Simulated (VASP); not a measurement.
Here is a VASP 6.6.1 calculation.

The input INCAR:

```
SYSTEM = HF
PREC     = Accurate       ! precision mode
ENCUT    = 1010           ! plane-wave cutoff, eV
EDIFF    = 1E-6           ! SCF threshold, eV
ISMEAR   = -1             ! smearing method
SIGMA    = 0.02           ! smearing width, eV
LREAL    = Auto         
LASPH    = .True.         ! aspherical terms in the spheres
NELM     = 120            ! most SCF steps
ALGO     = Normal         ! electronic algorithm
ISIF     = 2              ! what is computed and relaxed
LWAVE    = .False.        ! write WAVECAR
LCHARG   = .True.         ! write CHGCAR
GGA      = PE             ! functional
IVDW     = 12             ! dispersion correction
LELF     = .True.         ! ELF
LVHAR    = .True.       
NBANDS   = 46             ! bands
GGA_COMPAT= .False.
```

Contents of KPOINTS:

```
regular mesh
0
Gamma
  1 1 1
  0 0 0
```

The input POSCAR:

```
HF
1.0
    6.2556220000      0.0000000000      0.0000000000
    0.0000000000      6.2556220000      0.0000000000
    0.0000000000      0.0000000000      6.2556220000
F H
8 8
Direct
    0.6446521225      0.5409534016      0.2363633864
   -0.0598981204      0.2243421997      0.1781597417
    0.5114279603     -0.0992547184      0.2411590726
    0.2995065878      0.4673875755      0.4311641592
    0.1387232157      0.2155820796      0.7072677985
    0.4652135311      0.8600423747      0.8164495873
    0.4366632127      0.2183795632      1.0018827864
    0.8550069042      0.9371729941      0.6216488145
    0.6123611689      0.6966853176      0.2140794313
   -0.1283965048      0.3648078480      0.2009872080
    0.5027637539      0.0216765016      0.1458048456
    0.4387253578      0.4707285702      0.3610192560
    0.2042322890      0.2930643827      0.5863845354
    0.5977343260      0.8674756883      0.7400063495
    0.2985634362      0.2081487660      0.9391392255
    0.9694159909      1.0445963647      0.6410553579
```

Potentials or basis: VASP PAW PBE potentials, release 64 (F_h, H_h).

The run is started by

```sh
$ cat potpaw_PBE.64/F_h/POTCAR potpaw_PBE.64/H_h/POTCAR > POTCAR
$ mpirun -np 1 vasp_gam > vasp.out
```

Question: What does it give for the pressure?

Answer: -1.2 GPa.

Question: What does it give for the largest force?

Answer: 1.949 eV/Å.

Question: Predict the dispersion energy per atom.

Answer: -0.021 eV.

Forces on the atoms (eV/Å):
```
F    0.039  0.423  0.004
F   -0.750  1.771  0.316
F    0.081  0.090  0.460
F    0.115 -0.290  0.080
F    0.186  0.276 -0.562
F    0.649 -0.432 -0.663
F    0.000  0.296  0.430
F    0.691  0.624  0.069
H    0.022 -0.365  0.081
H    0.687 -1.721 -0.347
H   -0.136 -0.029 -0.420
H   -0.272  0.045  0.074
H   -0.023  0.050  0.351
H   -0.403  0.192  0.297
H    0.109 -0.081 -0.175
H   -0.995 -0.849  0.005
```

Caveat: the k points lie up to 1.00 Å⁻¹ apart, too coarse for converged energies, forces and pressures.

Time and hardware: the PBE+D3(BJ) single point behind this (16 atoms in its input) took 66 s of wall time on one MPI rank of Intel Xeon Platinum 8488C (Sapphire Rapids). The host was shared with other jobs.
